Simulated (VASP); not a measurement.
Input of a VASP 6.6.1 run:

The input INCAR:

```
SYSTEM = Ti
PREC = Accurate ; ENCUT = 500
EDIFF = 1E-6 ; ISMEAR = 0
SIGMA = 0.1 ; LREAL = .FALSE.
LASPH = .TRUE. ; NELM = 120
ALGO = Normal ; ISIF = 2
LWAVE = .FALSE. ; LCHARG = .FALSE.
GGA = CA ; NBANDS = 19
GGA_COMPAT = .FALSE.
```

File KPOINTS:

```
regular mesh
0
G
  18 18 10
  0 0 0
```

Contents of POSCAR:

```
Ti
1.0
    2.8637660608      0.0000000000      0.0000000000
   -1.4318830304      2.4800941592      0.0000000000
    0.0000000000      0.0000000000      4.5350467408
Ti
2
Direct
    0.3333333333      0.6666666667      0.2500000000
    0.6666666667      0.3333333333      0.7500000000
```

Potentials or basis: VASP PAW LDA potentials, release 64 (Ti_sv).

The run is started by

```sh
$ cat potpaw_LDA.64/Ti_sv/POTCAR > POTCAR
$ mpirun -np 1 vasp_std > vasp.out
```

Problem. Estimate the pressure.

Solution. -0.1 GPa.

Problem. Estimate the band gap on the k mesh.

Solution. Zero (bands 12 and 13 overlap by 1.15 eV).

The LDA single point behind this (2 atoms in its input) needed 97 s of wall time on one MPI rank of Intel Xeon 8481C. The host was shared with other jobs, which can slow a run.
